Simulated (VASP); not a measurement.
# BaCdCl4 (Cmmm) in VASP: further runs

Runs on BaCdCl4. Level: PBE. Tasks: single point.

Everything below comes from runs of VASP 6.6.1. Logs are shortened: lines on timing, memory, paths and dates and some standing lists are left out, and cuts for length are marked.

## 1. The cell of the first run

Symmetry: Cmmm, No. 65, orthorhombic system. Conventional cell: a = 6.871 Å, b = 8.540 Å, c = 5.883 Å, α = 90.00°, β = 90.00°, γ = 90.00°. Within 3.8 Å of Ba (site symmetry mmm) lie 6 Cl at 2.85 to 3.72 Å. Within 3.6 Å of Cd (site symmetry mmm) lie 8 Cl at 2.74 to 3.27 Å. Within 3.8 Å of Cl (site symmetry m2m) lie 7 Cl at 2.84 to 3.72 Å and 3 Ba at 2.85 to 3.72 Å and 2 Cd at 3.27 Å. Within 3.6 Å of Cl (site symmetry 2/m) lie 2 Cd at 2.74 Å and 6 Cl at 3.44 to 3.48 Å.

The cell was generated, and may not be a known phase.

## 2. Single point, PBE

The input, INCAR:

```
PREC = Accurate
ENCUT = 500
EDIFF = 1E-6
ISMEAR = 0
SIGMA = 0.15
LREAL = False
LASPH = True
NELM = 120
ALGO = Normal
ISIF = 2
LWAVE = False
LCHARG = True
GGA = PE
LELF = True
LVHAR = True
NBANDS = 34
GGA_COMPAT = False
```

The input, KPOINTS:

```
regular mesh
0
Gamma
  2 2 3
```

The input, POSCAR:

```
BaCdCl4
1.0
    3.4353625526     -4.2698604496      0.0000000000
    3.4353625526      4.2698604496      0.0000000000
    0.0000000000      0.0000000000      5.8829409796
Ba Cd Cl
1 1 4
Direct
    0.5000000000      0.5000000000      0.0000000000
    0.0000000000      0.0000000000      0.5000000000
    0.1665264229      0.8334735771      0.0000000000
    0.8334735771      0.1665264229      0.0000000000
    0.0000000000      0.5000000000      0.5000000000
    0.5000000000      0.0000000000      0.5000000000
```

Potentials or basis: VASP PAW PBE potentials, release 64 (Ba_sv, Cd, Cl).

Launch:

```
$ cat potpaw_PBE.64/Ba_sv/POTCAR potpaw_PBE.64/Cd/POTCAR potpaw_PBE.64/Cl/POTCAR > POTCAR
$ mpirun -np 1 vasp_std > vasp.out
```

OUTCAR:

```text
PREC = Accurate
   ENCUT = 500
   EDIFF = 1E-6
   ISMEAR = 0
   LREAL = False
   LASPH = True
   NELM = 120
   ISIF = 2
   GGA = PE

 ion  position               nearest neighbor table
   1  0.500  0.500  0.000-   3 2.85   4 2.85
   2  0.000  0.000  0.500-   5 2.74   6 2.74   5 2.74   6 2.74
   3  0.167  0.833  0.000-   1 2.85
   4  0.833  0.167  0.000-   1 2.85
   5  0.000  0.500  0.500-   2 2.74   2 2.74
   6  0.500  0.000  0.500-   2 2.74   2 2.74

  LATTYP: Found a base centered orthorhombic cell.
 ALAT       =     6.8707251052
 B/A-ratio  =     1.2429140692
 C/A-ratio  =     0.8562329142

  Lattice vectors:

 A1 = (   3.4353625526,  -4.2698604496,   0.0000000000)
 A2 = (   3.4353625526,   4.2698604496,   0.0000000000)
 A3 = (   0.0000000000,   0.0000000000,   5.8829409796)

Analysis of symmetry for initial positions (statically):
=====================================================================
 Subroutine PRICEL returns:
 Original cell was already a primitive cell.

 Routine SETGRP: Setting up the symmetry group for a
 base centered orthorhombic supercell.

 Subroutine GETGRP returns: Found  8 space group operations
 (whereof  8 operations were pure point group operations)
 out of a pool of  8 trial point group operations.

The static configuration has the point symmetry D_2h.

Analysis of symmetry for dynamics (positions and initial velocities):
=====================================================================
 Subroutine PRICEL returns:
 Original cell was already a primitive cell.

 Routine SETGRP: Setting up the symmetry group for a
 base centered orthorhombic supercell.

 Subroutine GETGRP returns: Found  8 space group operations
 (whereof  8 operations were pure point group operations)
 out of a pool of  8 trial point group operations.

The dynamic configuration has the point symmetry D_2h.

 Subroutine INISYM returns: Found  8 space group operations
 (whereof  8 operations are pure point group operations),
 and found     1 'primitive' translations

----------------------------------------------------------------------------------------

                                     Primitive cell

  volume of cell :     172.5881

  direct lattice vectors                    reciprocal lattice vectors
     3.435362553 -4.269860450  0.000000000     0.145545046 -0.117099846  0.000000000
     3.435362553  4.269860450  0.000000000     0.145545046  0.117099846  0.000000000
     0.000000000  0.000000000  5.882940980     0.000000000  0.000000000  0.169983007

  length of vectors
     5.480275917  5.480275917  5.882940980     0.186803999  0.186803999  0.169983007

  position of ions in fractional coordinates (direct lattice)
     0.500000000  0.500000000  0.000000000
     0.000000000  0.000000000  0.500000000
     0.166526423  0.833473577  0.000000000
     0.833473577  0.166526423  0.000000000
     0.000000000  0.500000000  0.500000000
     0.500000000  0.000000000  0.500000000

  ion indices of the primitive-cell ions
   primitive index   ion index
                 1           1
                 2           2
                 3           3
                 4           4
                 5           5
                 6           6

----------------------------------------------------------------------------------------

 KPOINTS: regular mesh

Automatic generation of k-mesh.
 Grid dimensions read from file:
 generate k-points for:    2    2    3

 Generating k-lattice:

  Cartesian coordinates                     Fractional coordinates (reciprocal lattice)
     0.072772523 -0.058549923  0.000000000     0.500000000  0.000000000  0.000000000
     0.072772523  0.058549923  0.000000000     0.000000000  0.500000000  0.000000000
     0.000000000  0.000000000  0.056661002     0.000000000  0.000000000  0.333333333

  Length of vectors
     0.093402000  0.093402000  0.056661002

  Shift w.r.t. Gamma in fractional coordinates (k-lattice)
     0.000000000  0.000000000  0.000000000

 Subroutine IBZKPT returns following result:
 ===========================================

 Found      6 irreducible k-points:

 Following reciprocal coordinates:
            Coordinates               Weight
  0.000000  0.000000  0.000000      1.000000
  0.500000  0.000000  0.000000      2.000000
  0.500000  0.500000  0.000000      1.000000
  0.000000  0.000000  0.333333      2.000000
  0.500000  0.000000  0.333333      4.000000
  0.500000  0.500000  0.333333      2.000000
   k-points           NKPTS =      6   k-points in BZ     NKDIM =      6   number of bands    NBANDS=     34
   number of dos      NEDOS =    301   number of ions     NIONS =      6
   total plane-waves  NPLWV =  76800
   dimension x,y,z NGX =    40 NGY =   40 NGZ =   48
   dimension x,y,z NGXF=    80 NGYF=   80 NGZF=   96
   ions per type =               1   1   4
   NGX,Y,Z   is equivalent  to a cutoff of  12.13, 12.13, 13.56 a.u.
   NGXF,Y,Z  is equivalent  to a cutoff of  24.27, 24.27, 27.13 a.u.
 SYSTEM =  unknown system
   PREC   = accura    normal or accurate (medium, high low for compatibility)
   ISTART =      0    job   : 0-new  1-cont  2-samecut
   ICHARG =      2    charge: 1-file 2-atom 10-const
   ISPIN  =      1    spin polarized calculation?
   LNONCOLLINEAR =      F non collinear calculations
   LSORBIT =      F    spin-orbit coupling
   LASPH  =      T    aspherical Exc in radial PAW
   ENCUT  =  500.0 eV  36.75 Ry    6.06 a.u.   9.99  9.99 10.73*2*pi/ulx,y,z
   NELM   =    120;   NELMIN=  2; NELMDL= -5     # of ELM steps
   EDIFF  = 0.1E-05   stopping-criterion for ELM
   LREAL  =      F    real-space projection
   EDIFFG = 0.1E-04   stopping-criterion for IOM
   NSW    =      0    number of steps for IOM
   IBRION =     -1    ionic relax: 0-MD 1-quasi-New 2-CG
   NFREE  =      0    steps in history (QN), initial steepest desc. (CG)
   ISIF   =      2    stress and relaxation
   ISYM   =      2    0-nonsym 1-usesym 2-fastsym
   POTIM  = 0.5000    time-step for ionic-motion
   TEBEG  =    0.0;   TEEND  =   0.0 temperature during run
   PSTRESS=    0.0 pullay stress
   NELECT =      50.0000    total number of electrons
   NUPDOWN=      -1.0000    fix difference up-down
   EMIN   =  10.00;   EMAX   =-10.00  energy-range for DOS
   EFERMI =   0.00;   METHOD = LEGACY
   ISMEAR =     0;   SIGMA  =   0.15  broadening in eV -4-tet -1-fermi 0-gaus
   EFERMI_NEDOS =   21; number of points for ismear=-14 and -15
   IALGO  =     38    algorithm
   IMIX   =      4    mixing-type and parameters
     AMIX     =   0.40;   BMIX     =  1.00
     AMIX_MAG =   1.60;   BMIX_MAG =  1.00
  volume/ion in A,a.u.               =      28.76       194.11
  Fermi-wavevector in a.u.,A,eV,Ry     =   1.083248  2.047042 15.965435  1.173426
  Thomas-Fermi vector in A             =   2.219309
   LORBIT       =      0    0 simple, 1 ext, 2 COOP (PROOUT), +10 PAW based schemes
   GGA     = PE    functional components
   LHFCALC =     F    Hartree Fock is set to
   AEXX    =    0.0000 exact exchange contribution
   IVDW    =     0    specifies the selected vdW correction
   LEPSILON=     F    determine dielectric tensor
   LRPA    =     F    only Hartree local field effects (RPA)
 non-spin polarized calculation
 Gauss-broadening in eV      SIGMA  =   0.15
  energy-cutoff  :      500.00
  volume of cell :      172.59
 maximum number of plane-waves:      4396
 NGX is ok and might be reduce to    40

 number of electron      49.9999995 magnetization

 Free energy of the ion-electron system (eV)
  ---------------------------------------------------
  ext. energy  EPLUGINS =         0.00000000
  ---------------------------------------------------
  free energy    TOTEN  =       -18.31719757 eV

  energy without entropy =      -18.29311726  energy(sigma->0) =      -18.30515742

 E-fermi :   1.0975     XC(G=0):  -8.5072

 val. band max:        1.0746121394   @ k =   0.0000   0.0000   0.0000
 cond. band min:       1.7771178475   @ k =   0.0000   0.0000   0.3333
 fundamental gap:      0.7025057081
 Fermi energy:         1.0974526863

 k-point     1 :       0.0000    0.0000    0.0000
  band No.  band energies     occupation
      1     -25.9485      2.00000
      2     -13.3082      2.00000
      3     -12.7817      2.00000
      4     -12.6345      2.00000
      5     -12.5414      2.00000
      6     -11.1950      2.00000
[... 26 lines left out ...]
     33       8.4163      0.00000
     34       8.7316      0.00000

 k-point     2 :       0.5000    0.0000    0.0000
  band No.  band energies     occupation
      1     -25.9468      2.00000
      2     -13.2780      2.00000
      3     -12.9443      2.00000
      4     -12.7944      2.00000
      5     -12.0936      2.00000
      6     -11.1897      2.00000
[... 26 lines left out ...]
     33       8.2835      0.00000
     34       8.7478      0.00000

 k-point     3 :       0.5000    0.5000    0.0000
  band No.  band energies     occupation
      1     -25.9453      2.00000
      2     -13.2296      2.00000
      3     -12.7642      2.00000
      4     -12.6677      2.00000
      5     -12.6013      2.00000
      6     -11.1846      2.00000
[... 26 lines left out ...]
     33       6.6804      0.00000
     34       6.8668      0.00000

 k-point     4 :       0.0000    0.0000    0.3333
  band No.  band energies     occupation
      1     -25.9483      2.00000
      2     -13.2245      2.00000
      3     -12.7795      2.00000
      4     -12.7488      2.00000
      5     -12.5411      2.00000
      6     -11.1755      2.00000
[... 26 lines left out ...]
     33       7.9778      0.00000
     34       8.4759      0.00000

 k-point     5 :       0.5000    0.0000    0.3333
  band No.  band energies     occupation
      1     -25.9466      2.00000
      2     -13.1719      2.00000
      3     -12.9187      2.00000
      4     -12.9071      2.00000
      5     -12.1426      2.00000
      6     -11.1830      2.00000
[... 26 lines left out ...]
     33       7.2993      0.00000
     34       8.4738      0.00000

 k-point     6 :       0.5000    0.5000    0.3333
  band No.  band energies     occupation
      1     -25.9451      2.00000
      2     -13.1052      2.00000
      3     -12.7553      2.00000
      4     -12.7529      2.00000
      5     -12.6564      2.00000
      6     -11.1962      2.00000
[... 26 lines left out ...]
     33       7.1738      0.00000
     34       7.4324      0.00000

------------------------ aborting loop because EDIFF is reached ----------------------------------------

  FORCE on cell =-STRESS in cart. coord.  units (eV):
  Direction    XX          YY          ZZ          XY          YZ          ZX
  --------------------------------------------------------------------------------------
  -------------------------------------------------------------------------------------
  Total        0.0472534      0.7233708      0.2987186     -0.0000000      0.0000000      0.0000000
  in kB        0.4386648      6.7152292      2.7730782     -0.0000000      0.0000000      0.0000000
  external PRESSURE =       3.3089907 kB  Pullay stress =       0.0000000 kB

 VOLUME and BASIS-vectors are now :
 -----------------------------------------------------------------------------
  energy-cutoff  :      500.00
  volume of cell :      172.59
      direct lattice vectors                 reciprocal lattice vectors
     3.435362553 -4.269860450  0.000000000     0.145545046 -0.117099846  0.000000000
     3.435362553  4.269860450  0.000000000     0.145545046  0.117099846  0.000000000
     0.000000000  0.000000000  5.882940980     0.000000000  0.000000000  0.169983007

 POSITION                                       TOTAL-FORCE (eV/Angst)
 -----------------------------------------------------------------------------------
      3.43536      0.00000      0.00000         0.000000      0.000000      0.000000
      0.00000      0.00000      2.94147         0.000000      0.000000      0.000000
      3.43536      2.84777      0.00000         0.000000      0.224980      0.000000
      3.43536     -2.84777      0.00000         0.000000     -0.224980      0.000000
      1.71768      2.13493      2.94147         0.000000      0.000000      0.000000
      1.71768     -2.13493      2.94147         0.000000      0.000000      0.000000
 -----------------------------------------------------------------------------------
    total drift:                                0.000000      0.000000     -0.000000

  FREE ENERGIE OF THE ION-ELECTRON SYSTEM (eV)
  ---------------------------------------------------
  free  energy   TOTEN  =       -18.3171975701 eV

  energy  without entropy=      -18.2931172615  energy(sigma->0) =      -18.30515742
```

It took 56 s on 1 thread of Intel Xeon (Emerald Rapids), shared host; peak memory 0.27 GiB.

Results:

* Free energy: -18.3172 eV
* Pressure: 0.3 GPa
* Largest force: 0.225 eV/Å
* Band gap on the k mesh: 0.08 eV

Forces on the atoms (eV/Å):
```
Ba   0.000  0.000  0.000
Cd   0.000  0.000  0.000
Cl   0.000  0.225  0.000
Cl   0.000 -0.225  0.000
Cl   0.000  0.000  0.000
Cl   0.000  0.000  0.000
```

Stress tensor (GPa, compression positive):
```
0.04 0.00 0.00
0.00 0.67 0.00
0.00 0.00 0.28
```

Caveat: the k points lie up to 0.59 Å⁻¹ apart; the smearing spreads over this small gap; semilocal functionals underestimate gaps, and a narrow one can read as zero; spin-orbit coupling is left out, which moves the levels of the heavy elements.

## 3. Single point, PBE

This run uses another cell than the first one, of 41.39 Å³/atom.

The input, INCAR:

```
ALGO = Normal ; EDIFF = 1E-6
ENCUT = 500 ; GGA = PE
GGA_COMPAT = False ; ISIF = 2
ISMEAR = 0 ; LASPH = True
LCHARG = True ; LELF = True
LREAL = False ; LVHAR = True
LWAVE = False ; NBANDS = 34
NELM = 120 ; PREC = Accurate
SIGMA = 0.15
```

The input, KPOINTS:

```
k-points
0
Gamma
  3 3 2
```

The input, POSCAR:

```
BaCdCl4
1.0
    4.7335626272     -5.0589153957      0.0000000000
    4.7335626272      5.0589153957      0.0000000000
    0.0000000000      0.0000000000      5.1853772411
Ba Cd Cl
1 1 4
Direct
    0.0000000000      0.0000000000      0.0000000000
    0.5000000000      0.5000000000      0.0000000000
    0.2780279221      0.7219720779      0.0000000000
    0.7219720779      0.2780279221      0.0000000000
    0.0000000000      0.5000000000      0.5000000000
    0.5000000000      0.0000000000      0.5000000000
```

Potentials or basis: VASP PAW PBE potentials, release 64 (Ba_sv, Cd, Cl).

Launch:

```
$ cat potpaw_PBE.64/Ba_sv/POTCAR potpaw_PBE.64/Cd/POTCAR potpaw_PBE.64/Cl/POTCAR > POTCAR
$ mpirun -np 1 vasp_std > vasp.out
```

Run time: 86 s. Hardware: 1 thread of Intel Xeon 8481C, shared host; peak memory 0.36 GiB.

Results (log left out):

```yaml
Free_energy: -15.7144 eV
Pressure: 0.4 GPa
Largest_force: 0.025 eV/Å
Band_gap_on_the_k_mesh: 1.19 eV (least direct gap 1.23 eV)
```

Forces in eV/Å, atoms in the order of the input:
```
Ba   0.000  0.000  0.000
Cd   0.000  0.000  0.000
Cl   0.000 -0.025  0.000
Cl   0.000  0.025  0.000
Cl   0.000  0.000  0.000
Cl   0.000  0.000  0.000
```

Stress tensor (GPa, compression positive):
```
 0.56  0.00  0.00
 0.00  0.76  0.00
 0.00  0.00 -0.09
```

Levels at points of the mesh, in eV from the valence-band top:
```csv
k point,band 21,band 22,band 23,band 24,band 25,band 26,band 27,band 28,band 29,band 30
"(0.00, 0.00, 0.00)",-0.66,-0.43,-0.41,-0.10,-0.04,1.19,2.13,3.24,3.63,3.67
"(0.00, 0.00, 0.50)",-0.72,-0.60,-0.28,-0.02,0.00,1.71,3.35,3.43,3.55,3.63
```

Caveat: the k points lie up to 0.61 Å⁻¹ apart; spin-orbit coupling is left out, which moves the levels of the heavy elements. A k mesh can miss the band edges.

The gap in the log of VASP goes by the Fermi energy; the results here count the filled bands.